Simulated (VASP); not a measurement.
# Sc (P6_3/mmc) in VASP: a series of runs

Sc is run at these levels: PBE; tasks: single point, relaxation of cell and atoms.

Everything below comes from runs of VASP 6.6.1. Logs are shortened: lines on timing, memory, paths and dates and some standing lists are left out, and cuts for length are marked.

## 1. The cell of the first run

Symmetry: P6_3/mmc, No. 194, hexagonal system. Conventional cell: a = 3.327 Å, b = 3.327 Å, c = 5.125 Å, α = 90.00°, β = 90.00°, γ = 120.00°. Sc (site symmetry -6m2) has 12 Sc at 3.20 to 3.33 Å within 4.2 Å.

## 2. Single point, PBE

INCAR reads:

```
PREC     = Accurate       # precision mode
ENCUT    = 520            # plane-wave cutoff, eV
EDIFF    = 1E-7           # SCF threshold, eV
ISMEAR   = 0              # smearing method
SIGMA    = 0.1            # smearing width, eV
LREAL    = F              # projectors in reciprocal space
LASPH    = T              # aspherical terms in the spheres
NELM     = 100            # most SCF steps
ALGO     = Normal         # electronic algorithm
ISIF     = 2              # what is computed and relaxed
LWAVE    = F              # write WAVECAR
LCHARG   = F              # write CHGCAR
GGA      = PE             # functional
NBANDS   = 18             # bands
```

KPOINTS reads:

```
regular mesh
0
Gamma
  6 6 4
```

POSCAR reads:

```
Sc
1.0
    3.3269538122      0.0000000000      0.0000000000
   -1.6634769061      2.8812265186      0.0000000000
    0.0000000000      0.0000000000      5.1252486003
Sc
2
Direct
    0.3333333333      0.6666666667      0.2500000000
    0.6666666667      0.3333333333      0.7500000000
```

Potentials or basis: VASP PAW PBE potentials, release 64 (Sc_sv).

On the command line:

```
$ cat potpaw_PBE.64/Sc_sv/POTCAR > POTCAR
$ mpirun -np 1 vasp_std > vasp.out
```

OUTCAR:

```text
PREC = Accurate
   ENCUT = 520
   EDIFF = 1E-7
   ISMEAR = 0
   LREAL = F
   LASPH = T
   NELM = 100
   ISIF = 2
   GGA = PE

 ion  position               nearest neighbor table
   1  0.333  0.667  0.250-   2 3.20   2 3.20   2 3.20   2 3.20   2 3.20   2 3.20
   2  0.667  0.333  0.750-   1 3.20   1 3.20   1 3.20   1 3.20   1 3.20   1 3.20

  LATTYP: Found a hexagonal cell.
 ALAT       =     3.3269538122
 C/A-ratio  =     1.5405229196

  Lattice vectors:

 A1 = (   3.3269538122,   0.0000000000,   0.0000000000)
 A2 = (  -1.6634769061,   2.8812265186,   0.0000000000)
 A3 = (   0.0000000000,   0.0000000000,   5.1252486003)

Analysis of symmetry for initial positions (statically):
=====================================================================
 Subroutine PRICEL returns:
 Original cell was already a primitive cell.

 Routine SETGRP: Setting up the symmetry group for a
 hexagonal supercell.

 Subroutine GETGRP returns: Found 24 space group operations
 (whereof 12 operations were pure point group operations)
 out of a pool of 24 trial point group operations.

The static configuration has the point symmetry D_3d.
 The point group associated with its full space group is D_6h.

Analysis of symmetry for dynamics (positions and initial velocities):
=====================================================================
 Subroutine PRICEL returns:
 Original cell was already a primitive cell.

 Routine SETGRP: Setting up the symmetry group for a
 hexagonal supercell.

 Subroutine GETGRP returns: Found 24 space group operations
 (whereof 12 operations were pure point group operations)
 out of a pool of 24 trial point group operations.

The dynamic configuration has the point symmetry D_3d.
 The point group associated with its full space group is D_6h.

 Subroutine INISYM returns: Found 24 space group operations
 (whereof 12 operations are pure point group operations),
 and found     1 'primitive' translations

----------------------------------------------------------------------------------------

                                     Primitive cell

  volume of cell :      49.1291

  direct lattice vectors                    reciprocal lattice vectors
     3.326953812  0.000000000  0.000000000     0.300575258  0.173537206  0.000000000
    -1.663476906  2.881226519  0.000000000     0.000000000  0.347074412  0.000000000
     0.000000000  0.000000000  5.125248600     0.000000000  0.000000000  0.195112487

  length of vectors
     3.326953812  3.326953812  5.125248600     0.347074412  0.347074412  0.195112487

  position of ions in fractional coordinates (direct lattice)
     0.333333333  0.666666667  0.250000000
     0.666666667  0.333333333  0.750000000

  ion indices of the primitive-cell ions
   primitive index   ion index
                 1           1
                 2           2

----------------------------------------------------------------------------------------

 KPOINTS: regular mesh

Automatic generation of k-mesh.
 Grid dimensions read from file:
 generate k-points for:    6    6    4

 Generating k-lattice:

  Cartesian coordinates                     Fractional coordinates (reciprocal lattice)
     0.050095876  0.028922868  0.000000000     0.166666667 -0.000000000  0.000000000
     0.000000000  0.057845735  0.000000000     0.000000000  0.166666667  0.000000000
     0.000000000  0.000000000  0.048778122     0.000000000  0.000000000  0.250000000

  Length of vectors
     0.057845735  0.057845735  0.048778122

  Shift w.r.t. Gamma in fractional coordinates (k-lattice)
     0.000000000  0.000000000  0.000000000

 Subroutine IBZKPT returns following result:
 ===========================================

 Found     21 irreducible k-points:

 Following reciprocal coordinates:
            Coordinates               Weight
  0.000000  0.000000  0.000000      1.000000
  0.166667  0.000000  0.000000      6.000000
  0.333333  0.000000  0.000000      6.000000
  0.500000  0.000000  0.000000      3.000000
  0.166667  0.166667  0.000000      6.000000
  0.333333  0.166667  0.000000     12.000000
[... 13 lines left out ...]
  0.333333  0.166667  0.500000     12.000000
  0.333333  0.333333  0.500000      2.000000
   k-points           NKPTS =     21   k-points in BZ     NKDIM =     21   number of bands    NBANDS=     18
   number of dos      NEDOS =    301   number of ions     NIONS =      2
   total plane-waves  NPLWV =  31360
   dimension x,y,z NGX =    28 NGY =   28 NGZ =   40
   dimension x,y,z NGXF=    56 NGYF=   56 NGZF=   80
   ions per type =               2
   NGX,Y,Z   is equivalent  to a cutoff of  13.99, 13.99, 12.97 a.u.
   NGXF,Y,Z  is equivalent  to a cutoff of  27.98, 27.98, 25.95 a.u.
 SYSTEM =  unknown system
   PREC   = accura    normal or accurate (medium, high low for compatibility)
   ISTART =      0    job   : 0-new  1-cont  2-samecut
   ICHARG =      2    charge: 1-file 2-atom 10-const
   ISPIN  =      1    spin polarized calculation?
   LNONCOLLINEAR =      F non collinear calculations
   LSORBIT =      F    spin-orbit coupling
   LASPH  =      T    aspherical Exc in radial PAW
   ENCUT  =  520.0 eV  38.22 Ry    6.18 a.u.   6.19  6.19  9.53*2*pi/ulx,y,z
   NELM   =    100;   NELMIN=  2; NELMDL= -5     # of ELM steps
   EDIFF  = 0.1E-06   stopping-criterion for ELM
   LREAL  =      F    real-space projection
   EDIFFG = 0.1E-05   stopping-criterion for IOM
   NSW    =      0    number of steps for IOM
   IBRION =     -1    ionic relax: 0-MD 1-quasi-New 2-CG
   NFREE  =      0    steps in history (QN), initial steepest desc. (CG)
   ISIF   =      2    stress and relaxation
   ISYM   =      2    0-nonsym 1-usesym 2-fastsym
   POTIM  = 0.5000    time-step for ionic-motion
   TEBEG  =    0.0;   TEEND  =   0.0 temperature during run
   PSTRESS=    0.0 pullay stress
   NELECT =      22.0000    total number of electrons
   NUPDOWN=      -1.0000    fix difference up-down
   EMIN   =  10.00;   EMAX   =-10.00  energy-range for DOS
   EFERMI =   0.00;   METHOD = LEGACY
   ISMEAR =     0;   SIGMA  =   0.10  broadening in eV -4-tet -1-fermi 0-gaus
   EFERMI_NEDOS =   21; number of points for ismear=-14 and -15
   IALGO  =     38    algorithm
   IMIX   =      4    mixing-type and parameters
     AMIX     =   0.40;   BMIX     =  1.00
     AMIX_MAG =   1.60;   BMIX_MAG =  1.00
  volume/ion in A,a.u.               =      24.56       165.77
  Fermi-wavevector in a.u.,A,eV,Ry     =   1.252476  2.366836 21.343401  1.568696
  Thomas-Fermi vector in A             =   2.386374
   LORBIT       =      0    0 simple, 1 ext, 2 COOP (PROOUT), +10 PAW based schemes
   GGA     = PE    functional components
   LHFCALC =     F    Hartree Fock is set to
   AEXX    =    0.0000 exact exchange contribution
   IVDW    =     0    specifies the selected vdW correction
   LEPSILON=     F    determine dielectric tensor
   LRPA    =     F    only Hartree local field effects (RPA)
 non-spin polarized calculation
 Gauss-broadening in eV      SIGMA  =   0.10
  energy-cutoff  :      520.00
  volume of cell :       49.13
 maximum number of plane-waves:      1345
 NGX is ok and might be reduce to    28

 number of electron      21.9999998 magnetization

 Free energy of the ion-electron system (eV)
  ---------------------------------------------------
  ext. energy  EPLUGINS =         0.00000000
  ---------------------------------------------------
  free energy    TOTEN  =       -12.52441017 eV

  energy without entropy =      -12.51477947  energy(sigma->0) =      -12.51959482

 E-fermi :   3.7073     XC(G=0):  -9.8896

 val. band max:        3.6052425448   @ k =   0.3333   0.1667   0.2500
 cond. band min:       3.7299469971   @ k =   0.3333   0.0000   0.0000
 fundamental gap:      0.1247044523
 Fermi energy:         3.7072929136

 k-point     1 :       0.0000    0.0000    0.0000
  band No.  band energies     occupation
      1     -45.7081      2.00000
      2     -45.6331      2.00000
      3     -24.5352      2.00000
      4     -24.2058      2.00000
      5     -24.2058      2.00000
      6     -24.1347      2.00000
[... 10 lines left out ...]
     17       5.9789      0.00000
     18       5.9789      0.00000

 k-point     2 :       0.1667    0.0000    0.0000
  band No.  band energies     occupation
      1     -45.6959      2.00000
      2     -45.6298      2.00000
      3     -24.4997      2.00000
      4     -24.2683      2.00000
      5     -24.2276      2.00000
      6     -24.1997      2.00000
[... 10 lines left out ...]
     17       6.0891      0.00000
     18       6.1154      0.00000

 k-point     3 :       0.3333    0.0000    0.0000
  band No.  band energies     occupation
      1     -45.6688      2.00000
      2     -45.6257      2.00000
      3     -24.4131      2.00000
      4     -24.3961      2.00000
      5     -24.3227      2.00000
      6     -24.2684      2.00000
[... 10 lines left out ...]
     17       6.9224      0.00000
     18       6.9866      0.00000

 k-point     4 :       0.5000    0.0000    0.0000
  band No.  band energies     occupation
      1     -45.6518      2.00000
      2     -45.6272      2.00000
      3     -24.4610      2.00000
      4     -24.3813      2.00000
      5     -24.3485      2.00000
      6     -24.2878      2.00000
[... 312 lines left out ...]
      4     -24.4073      2.00000
      5     -24.2339      2.00000
      6     -24.2339      2.00000
[... 10 lines left out ...]
     17       7.1748      0.00000
     18       7.1765      0.00000

 k-point    20 :       0.3333    0.1667    0.5000
  band No.  band energies     occupation
      1     -45.6395      2.00000
      2     -45.6395      2.00000
      3     -24.4689      2.00000
      4     -24.4689      2.00000
      5     -24.2818      2.00000
      6     -24.2818      2.00000
[... 10 lines left out ...]
     17       7.4819      0.00000
     18       7.4819      0.00000

 k-point    21 :       0.3333    0.3333    0.5000
  band No.  band energies     occupation
      1     -45.6356      2.00000
      2     -45.6356      2.00000
      3     -24.4514      2.00000
      4     -24.4514      2.00000
      5     -24.3441      2.00000
      6     -24.3441      2.00000
[... 10 lines left out ...]
     17       7.3014      0.00000
     18       7.3014      0.00000

------------------------ aborting loop because EDIFF is reached ----------------------------------------

  FORCE on cell =-STRESS in cart. coord.  units (eV):
  Direction    XX          YY          ZZ          XY          YZ          ZX
  --------------------------------------------------------------------------------------
  -------------------------------------------------------------------------------------
  Total        0.0000293      0.0000293      0.0265524      0.0000000      0.0000000      0.0000000
  in kB        0.0009559      0.0009559      0.8659152      0.0000000      0.0000000      0.0000000
  external PRESSURE =       0.2892757 kB  Pullay stress =       0.0000000 kB

 VOLUME and BASIS-vectors are now :
 -----------------------------------------------------------------------------
  energy-cutoff  :      520.00
  volume of cell :       49.13
      direct lattice vectors                 reciprocal lattice vectors
     3.326953812  0.000000000  0.000000000     0.300575258  0.173537206  0.000000000
    -1.663476906  2.881226519  0.000000000     0.000000000  0.347074412  0.000000000
     0.000000000  0.000000000  5.125248600     0.000000000  0.000000000  0.195112487

 POSITION                                       TOTAL-FORCE (eV/Angst)
 -----------------------------------------------------------------------------------
     -0.00000      1.92082      1.28131        -0.000000      0.000000      0.000000
      1.66348      0.96041      3.84394         0.000000     -0.000000     -0.000000
 -----------------------------------------------------------------------------------
    total drift:                               -0.000000      0.000000     -0.000000

  FREE ENERGIE OF THE ION-ELECTRON SYSTEM (eV)
  ---------------------------------------------------
  free  energy   TOTEN  =       -12.5244101749 eV

  energy  without entropy=      -12.5147794731  energy(sigma->0) =      -12.51959482
```

It took 19 s on 1 thread of AMD EPYC 7R13 (Zen 3), shared host; peak memory 0.15 GiB.

Results:

- Free energy: -12.5244 eV
- Pressure: 0.0 GPa
- Band gap on the k mesh: zero (bands 11 and 12 overlap by 1.52 eV)

Caveat: the k points lie up to 0.36 Å⁻¹ apart, too coarse for converged energies and pressures of a metal.

## 3. Relaxation of cell and atoms, PBE

This run uses another cell than the first one, of 24.64 Å³/atom.

INCAR reads:

```
SYSTEM = Sc
PREC = Accurate
ENCUT = 600
EDIFF = 1E-6
ISMEAR = 0
SIGMA = 0.1
LREAL = .FALSE.
LASPH = .TRUE.
NELM = 80
ALGO = Normal
ISIF = 3
LWAVE = .FALSE.
LCHARG = .FALSE.
GGA = PE
IBRION = 2
NSW = 90
EDIFFG = -0.04
```

KPOINTS reads:

```
Automatic mesh
0
G
  6 6 4
  0 0 0
```

POSCAR reads:

```
Sc
1.0
    3.3131262509      0.0000000000      0.0000000000
   -1.6565631255      2.8692514992      0.0000000000
    0.0000000000      0.0000000000      5.1833340460
Sc
2
Direct
    0.3333333333      0.6666666667      0.2500000000
    0.6666666667      0.3333333333      0.7500000000
```

Potentials or basis: VASP PAW PBE potentials, release 64 (Sc_sv).

On the command line:

```
$ cat potpaw_PBE.64/Sc_sv/POTCAR > POTCAR
$ mpirun -np 1 vasp_std > vasp.out
```

OUTCAR:

```text
SYSTEM = Sc
   PREC = Accurate
   ENCUT = 600
   EDIFF = 1E-6
   ISMEAR = 0
   LREAL = .FALSE.
   LASPH = .TRUE.
   NELM = 80
   ISIF = 3
   GGA = PE
   IBRION = 2
   NSW = 90
   EDIFFG = -0.04

 ion  position               nearest neighbor table
   1  0.333  0.667  0.250-   2 3.22   2 3.22   2 3.22   2 3.22   2 3.22   2 3.22
   2  0.667  0.333  0.750-   1 3.22   1 3.22   1 3.22   1 3.22   1 3.22   1 3.22

  LATTYP: Found a hexagonal cell.
 ALAT       =     3.3131262509
 C/A-ratio  =     1.5644843128

  Lattice vectors:

 A1 = (   3.3131262509,   0.0000000000,   0.0000000000)
 A2 = (  -1.6565631255,   2.8692514992,   0.0000000000)
 A3 = (   0.0000000000,   0.0000000000,   5.1833340460)

Analysis of symmetry for initial positions (statically):
=====================================================================
 Subroutine PRICEL returns:
 Original cell was already a primitive cell.

 Routine SETGRP: Setting up the symmetry group for a
 hexagonal supercell.

 Subroutine GETGRP returns: Found 24 space group operations
 (whereof 12 operations were pure point group operations)
 out of a pool of 24 trial point group operations.

The static configuration has the point symmetry D_3d.
[... 153 lines left out ...]
 number of electron      21.9999997 magnetization

 Free energy of the ion-electron system (eV)
  ---------------------------------------------------
  ext. energy  EPLUGINS =         0.00000000
  ---------------------------------------------------
  free energy    TOTEN  =       -12.52276211 eV

  energy without entropy =      -12.51119840  energy(sigma->0) =      -12.51698025

------------------------ aborting loop because EDIFF is reached ----------------------------------------

  FORCE on cell =-STRESS in cart. coord.  units (eV):
  Direction    XX          YY          ZZ          XY          YZ          ZX
  --------------------------------------------------------------------------------------
  -------------------------------------------------------------------------------------
  Total        0.1182682      0.1182682     -0.3013897     -0.0000000     -0.0000000      0.0000000
  in kB        3.8455894      3.8455894     -9.7999352     -0.0000000     -0.0000000      0.0000000
  external PRESSURE =      -0.7029188 kB  Pullay stress =       0.0000000 kB
[... 59 lines left out ...]
--------------------------------------- Ionic step        3  -------------------------------------------

 number of electron      21.9999996 magnetization

 Free energy of the ion-electron system (eV)
  ---------------------------------------------------
  ext. energy  EPLUGINS =         0.00000000
  ---------------------------------------------------
  free energy    TOTEN  =       -12.52483699 eV

  energy without entropy =      -12.51508138  energy(sigma->0) =      -12.51995918

 E-fermi :   3.7041     XC(G=0):  -9.8870

 val. band max:        3.6026317244   @ k =   0.3333   0.1667   0.2500
 cond. band min:       3.7285152909   @ k =   0.3333  -0.0000   0.0000
 fundamental gap:      0.1258835665
 Fermi energy:         3.7041438796

 k-point     1 :       0.0000    0.0000    0.0000
  band No.  band energies     occupation
      1     -45.7133      2.00000
      2     -45.6389      2.00000
      3     -24.5398      2.00000
      4     -24.2110      2.00000
      5     -24.2110      2.00000
      6     -24.1405      2.00000
      7     -24.1405      2.00000
      8     -24.0919      2.00000
      9      -1.4377      2.00000
     10       2.0740      2.00000
     11       4.3876      0.00000
     12       5.2746      0.00000
     13       5.2746      0.00000
     14       5.6069      0.00000
[... 388 lines left out ...]
  FREE ENERGIE OF THE ION-ELECTRON SYSTEM (eV)
  ---------------------------------------------------
  free  energy   TOTEN  =       -12.5248369901 eV

  energy  without entropy=      -12.5150813780  energy(sigma->0) =      -12.51995918

 reached required accuracy - stopping structural energy minimisation
```

CONTCAR:

```text
Sc
   1.00000000000000
     3.3262709556677597   -0.0000000000002291    0.0000000000000000
    -1.6631354778842766    2.8806351474539498    0.0000000000000000
     0.0000000000000000   -0.0000000000000000    5.1309278855447191
  Sc
     2
Direct
     0.3333333332999970    0.6666666667000030    0.2500000000000000
     0.6666666667000030    0.3333333332999970    0.7500000000000000

  0.00000000E+00  0.00000000E+00  0.00000000E+00
  0.00000000E+00  0.00000000E+00  0.00000000E+00
```

Run time: 32 s. Hardware: 1 thread of AMD EPYC 7R13 (Zen 3), shared host; peak memory 0.15 GiB.

Results:

```yaml
Free_energy: -12.5248 eV
Relaxed_volume: 24.58 Å³/atom
Relaxed_cell: a = 3.326 Å, b = 3.326 Å, c = 5.131 Å, α = 90.00°, β = 90.00°, γ = 120.00°
Space_group_after_relaxing_to_0.1_Å: P6_3/mmc (No. 194)
Energy_gained_by_relaxing: 1.0 meV/atom
Ionic_steps: 3
Pressure_after_relaxing: 0.0 GPa
Band_gap_on_the_k_mesh: zero (bands 11 and 12 overlap by 1.51 eV)
```

Step by step:
```csv
step,energy change (eV),largest force (eV/Å),pressure (GPa),volume (Å³)
1,0.0000,0.0000,-0.07,49.27
2,-0.0019,0.0000,0.00,49.20
3,-0.0021,0.0000,0.03,49.16
```

Final structure:
```
Sc
1.0
     3.32627    0.00000    0.00000
    -1.66314    2.88064    0.00000
     0.00000    0.00000    5.13093
Sc
2
Direct
  0.33333 0.66667 0.25000
  0.66667 0.33333 0.75000
```

Levels at points of the mesh, in eV from the Fermi level:
| k point | band 7 | band 8 | band 9 | band 10 | band 11 | band 12 | band 13 | band 14 | band 15 |
| --- | --- | --- | --- | --- | --- | --- | --- | --- | --- |
| (0.00, 0.00, 0.00) | -27.84 | -27.80 | -5.14 | -1.63 | 0.68 | 1.57 | 1.57 | 1.90 | 2.04 |
| (0.50, 0.00, 0.00) | -27.91 | -27.88 | -1.64 | -1.08 | -0.67 | -0.38 | 1.30 | 1.33 | 1.90 |
| (0.00, 0.00, 0.50) | -27.88 | -27.88 | -3.57 | -3.57 | 1.01 | 1.01 | 1.47 | 1.47 | 1.47 |
| (0.50, 0.00, 0.50) | -27.91 | -27.91 | -1.48 | -1.48 | 0.07 | 0.07 | 1.28 | 1.28 | 2.35 |

Caveat: the k points lie up to 0.36 Å⁻¹ apart in the final cell, too coarse for converged energies and pressures of a metal.

(Continued in part 2 of 2.)

The gap in the log of VASP goes by the Fermi energy; the results here count the filled bands.